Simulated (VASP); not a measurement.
# OC in VASP: further runs

OC is run at these levels: PBE+D3(BJ), PBE; tasks: single point.

Everything below comes from runs of VASP 6.6.1. Logs are shortened: lines on timing, memory, paths and dates and some standing lists are left out, and cuts for length are marked.

### 1 The cell of the first run

The cell holds a molecule in a box, 2 atoms: a = 12.000 Å, b = 12.500 Å, c = 13.000 Å, α = 90.00°, β = 90.00°, γ = 90.00°.

### 2 Single point, PBE+D3(BJ)

File INCAR:

```
PREC = Accurate
ENCUT = 1000
EDIFF = 1E-6
ISMEAR = 0
SIGMA = 0.01
LREAL = False
LASPH = True
NELM = 120
ALGO = Normal
ISIF = 2
LWAVE = False
LCHARG = False
GGA = PE
IVDW = 12
NBANDS = 12
GGA_COMPAT = False
NELMDL = -8
```

File KPOINTS:

```
regular mesh
0
Gamma
  1 1 1
```

File POSCAR:

```
CO
1.0
   12.0000000000      0.0000000000      0.0000000000
    0.0000000000     12.5000000000      0.0000000000
    0.0000000000      0.0000000000     13.0000000000
O C
1 1
Direct
    0.5000000000      0.5000000000      0.5436613300
    0.5000000000      0.5000000000      0.4563386700
```

Potentials or basis: VASP PAW PBE potentials, release 64 (O_h, C_h).

Command:

```
$ cat potpaw_PBE.64/O_h/POTCAR potpaw_PBE.64/C_h/POTCAR > POTCAR
$ mpirun -np 1 vasp_gam > vasp.out
```

OUTCAR:

```text
PREC = Accurate
   ENCUT = 1000
   EDIFF = 1E-6
   ISMEAR = 0
   LREAL = False
   LASPH = True
   NELM = 120
   ISIF = 2
   GGA = PE
   IVDW = 12
   NELMDL = -8
 IVDW          = 12

 ion  position               nearest neighbor table
   1  0.500  0.500  0.544-   2 1.14
   2  0.500  0.500  0.456-   1 1.14

  LATTYP: Found a simple orthorhombic cell.
 ALAT       =    12.0000000000
 B/A-ratio  =     1.0416666667
 C/A-ratio  =     1.0833333333

  Lattice vectors:

 A1 = (  12.0000000000,   0.0000000000,   0.0000000000)
 A2 = (   0.0000000000,  12.5000000000,   0.0000000000)
 A3 = (   0.0000000000,   0.0000000000,  13.0000000000)

Analysis of symmetry for initial positions (statically):
=====================================================================
 Subroutine PRICEL returns:
 Original cell was already a primitive cell.

 Routine SETGRP: Setting up the symmetry group for a
 simple orthorhombic supercell.

 Subroutine GETGRP returns: Found  4 space group operations
 (whereof  4 operations were pure point group operations)
 out of a pool of  8 trial point group operations.

The static configuration has the point symmetry C_2v.

Analysis of symmetry for dynamics (positions and initial velocities):
=====================================================================
 Subroutine PRICEL returns:
 Original cell was already a primitive cell.

 Routine SETGRP: Setting up the symmetry group for a
 simple orthorhombic supercell.

 Subroutine GETGRP returns: Found  4 space group operations
 (whereof  4 operations were pure point group operations)
 out of a pool of  8 trial point group operations.

The dynamic configuration has the point symmetry C_2v.

 Subroutine INISYM returns: Found  4 space group operations
 (whereof  4 operations are pure point group operations),
 and found     1 'primitive' translations

----------------------------------------------------------------------------------------

                                     Primitive cell

  volume of cell :    1950.0000

  direct lattice vectors                    reciprocal lattice vectors
    12.000000000  0.000000000  0.000000000     0.083333333  0.000000000  0.000000000
     0.000000000 12.500000000  0.000000000     0.000000000  0.080000000  0.000000000
     0.000000000  0.000000000 13.000000000     0.000000000  0.000000000  0.076923077

  length of vectors
[... 56 lines left out ...]
   ENCUT  = 1000.0 eV  73.50 Ry    8.57 a.u.  30.94 32.23 33.52*2*pi/ulx,y,z
   NELM   =    120;   NELMIN=  2; NELMDL= -8     # of ELM steps
   EDIFF  = 0.1E-05   stopping-criterion for ELM
   LREAL  =      F    real-space projection
   EDIFFG = 0.1E-04   stopping-criterion for IOM
   NSW    =      0    number of steps for IOM
   IBRION =     -1    ionic relax: 0-MD 1-quasi-New 2-CG
   NFREE  =      0    steps in history (QN), initial steepest desc. (CG)
   ISIF   =      2    stress and relaxation
   ISYM   =      2    0-nonsym 1-usesym 2-fastsym
   POTIM  = 0.5000    time-step for ionic-motion
   TEBEG  =    0.0;   TEEND  =   0.0 temperature during run
   PSTRESS=    0.0 pullay stress
   NELECT =      10.0000    total number of electrons
   NUPDOWN=      -1.0000    fix difference up-down
   EMIN   =  10.00;   EMAX   =-10.00  energy-range for DOS
   EFERMI =   0.00;   METHOD = LEGACY
   ISMEAR =     0;   SIGMA  =   0.01  broadening in eV -4-tet -1-fermi 0-gaus
   EFERMI_NEDOS =   21; number of points for ismear=-14 and -15
   IALGO  =     38    algorithm
   IMIX   =      4    mixing-type and parameters
     AMIX     =   0.40;   BMIX     =  1.00
     AMIX_MAG =   1.60;   BMIX_MAG =  1.00
  volume/ion in A,a.u.               =     975.00      6579.62
  Fermi-wavevector in a.u.,A,eV,Ry     =   0.282312  0.533493  1.084388  0.079700
  Thomas-Fermi vector in A             =   1.132971
   LORBIT       =      0    0 simple, 1 ext, 2 COOP (PROOUT), +10 PAW based schemes
   GGA     = PE    functional components
   LHFCALC =     F    Hartree Fock is set to
   AEXX    =    0.0000 exact exchange contribution
   IVDW    =    12    specifies the selected vdW correction
   LEPSILON=     F    determine dielectric tensor
   LRPA    =     F    only Hartree local field effects (RPA)
 non-spin polarized calculation
 Gauss-broadening in eV      SIGMA  =   0.01
  energy-cutoff  :     1000.00
  volume of cell :     1950.00
 maximum number of plane-waves:     70048
 NGX is ok and might be reduce to   126

 number of electron      10.0000000 magnetization

 Free energy of the ion-electron system (eV)
  ---------------------------------------------------
  ext. energy  EPLUGINS =         0.00000000
  ---------------------------------------------------
  free energy    TOTEN  =       -14.95090006 eV

  energy without entropy =      -14.95090006  energy(sigma->0) =      -14.95090006

 E-fermi :  -8.9152     XC(G=0):  -0.3452

 val. band max:       -8.9666699620   @ k =   0.0000   0.0000   0.0000
 cond. band min:      -1.9828525815   @ k =   0.0000   0.0000   0.0000
 fundamental gap:      6.9838173805
 Fermi energy:        -8.9151676728

 k-point     1 :       0.0000    0.0000    0.0000
  band No.  band energies     occupation
      1     -29.1686      2.00000
      2     -14.0405      2.00000
      3     -11.7087      2.00000
      4     -11.7087      2.00000
      5      -8.9667      2.00000
      6      -1.9829      0.00000
      7      -1.9827      0.00000
      8      -0.1590      0.00000
      9       0.6167      0.00000
     10       0.7480      0.00000
     11       0.7752      0.00000
     12       0.9145      0.00000

------------------------ aborting loop because EDIFF is reached ----------------------------------------

 Edisp (eV)   -0.01125

 E8    (eV) :    -0.0034

  FORCE on cell =-STRESS in cart. coord.  units (eV):
  Direction    XX          YY          ZZ          XY          YZ          ZX
  --------------------------------------------------------------------------------------
  -------------------------------------------------------------------------------------
  Total      -0.00972    -0.00968     0.03272     0.00000     0.00000     0.00000
  in kB      -0.00799    -0.00795     0.02689     0.00000     0.00000     0.00000
  external pressure =        0.00 kB  Pullay stress =        0.00 kB

 VOLUME and BASIS-vectors are now :
 -----------------------------------------------------------------------------
  energy-cutoff  :     1000.00
  volume of cell :     1950.00
      direct lattice vectors                 reciprocal lattice vectors
    12.000000000  0.000000000  0.000000000     0.083333333  0.000000000  0.000000000
     0.000000000 12.500000000  0.000000000     0.000000000  0.080000000  0.000000000
     0.000000000  0.000000000 13.000000000     0.000000000  0.000000000  0.076923077

 POSITION                                       TOTAL-FORCE (eV/Angst)
 -----------------------------------------------------------------------------------
      6.00000      6.25000      7.06760         0.000000      0.000000      0.039058
      6.00000      6.25000      5.93240         0.000000      0.000000     -0.039058
 -----------------------------------------------------------------------------------
    total drift:                                0.000000     -0.000000      0.000487

  FREE ENERGIE OF THE ION-ELECTRON SYSTEM (eV)
  ---------------------------------------------------
  free  energy   TOTEN  =       -14.9621504548 eV

  energy  without entropy=      -14.9621504548  energy(sigma->0) =      -14.96215045
```

OSZICAR:

```text
N       E                     dE             d eps       ncg     rms          rms(c)
DAV:   1     0.105715592519E+03    0.10572E+03   -0.31951E+03    32   0.750E+02
DAV:   2     0.395409492341E+02   -0.66175E+02   -0.65649E+02    44   0.765E+01
DAV:   3    -0.670879550135E+01   -0.46250E+02   -0.45953E+02    40   0.767E+01
[... 16 lines left out ...]
DAV:  20    -0.149508803510E+02   -0.48428E-04   -0.23508E-06    24   0.602E-03    0.105E-03
DAV:  21    -0.149508897292E+02   -0.93781E-05   -0.19123E-07    24   0.237E-03    0.740E-04
DAV:  22    -0.149508976809E+02   -0.79518E-05   -0.21224E-07    24   0.234E-03    0.554E-04
DAV:  23    -0.149508990729E+02   -0.13919E-05   -0.41630E-08    32   0.134E-03    0.255E-04
DAV:  24    -0.149509000638E+02   -0.99095E-06   -0.40302E-09    24   0.706E-04
   1 F= -.14962150E+02 E0= -.14962150E+02  d E =-.170540E-13
```

stdout:

```text
POSCAR found type information on POSCAR O C
 POSCAR found :  2 types and       2 ions
 scaLAPACK will be used
 LDA part: xc-table for (Slater+PW92), standard interpolation
 POSCAR, INCAR and KPOINTS ok, starting setup
 FFT: planning ... GRIDC
 FFT: planning ... GRID_SOFT
 FFT: planning ... GRID
 WAVECAR not read
 entering main loop
```

Wall time 5.6 min (1 thread of Intel Xeon Platinum 8488C (Sapphire Rapids), shared host); peak memory 3.2 GiB.

What came out:

```
Free energy                     : -14.9622 eV
Largest force                   : 0.039 eV/Å
Gap between the frontier levels : 6.98 eV
Dispersion energy per atom      : -0.006 eV
```

Forces in eV/Å, atoms in the order of the input:
```
O    0.000  0.000  0.039
C    0.000  0.000 -0.039
```

Levels at points of the mesh, in eV from the valence-band top:
```tsv
k point	band 2	band 3	band 4	band 5	band 6	band 7	band 8	band 9
(0.00, 0.00, 0.00)	-5.07	-2.74	-2.74	0.00	6.98	6.98	8.81	9.58
```

### 3 Single point, PBE

File INCAR:

```
SYSTEM = CO
PREC = Accurate
ENCUT = 1000
EDIFF = 1E-6
ISMEAR = 0
SIGMA = 0.01
LREAL = .FALSE.
LASPH = .TRUE.
NELM = 120
ALGO = Normal
ISIF = 2
LWAVE = .FALSE.
LCHARG = .FALSE.
GGA = PE
NBANDS = 12
GGA_COMPAT = .FALSE.
NELMDL = -8
```

File KPOINTS:

```
regular mesh
0
G
  1 1 1
  0 0 0
```

POSCAR is that of step 2.

Potentials or basis: VASP PAW PBE potentials, release 64 (O_h, C_h).

Command:

```
$ cat potpaw_PBE.64/O_h/POTCAR potpaw_PBE.64/C_h/POTCAR > POTCAR
$ mpirun -np 1 vasp_gam > vasp.out
```

It took 5 min on 1 thread of Intel Xeon Platinum 8559C (Emerald Rapids), shared host; peak memory 3.2 GiB.

The run converged. Its results:

| Item | Value |
| --- | --- |
| Free energy | -14.9509 eV |
| Largest force | 0.039 eV/Å |
| Gap between the frontier levels | 6.98 eV |

Forces in eV/Å, atoms in the order of the input:
```
O    0.000  0.000  0.039
C    0.000  0.000 -0.039
```

Levels at points of the mesh, in eV from the valence-band top:
| k point | band 3 | band 4 | band 5 | band 6 | band 7 | band 8 |
| --- | --- | --- | --- | --- | --- | --- |
| (0.00, 0.00, 0.00) | -2.74 | -2.74 | 0.00 | 6.98 | 6.98 | 8.81 |
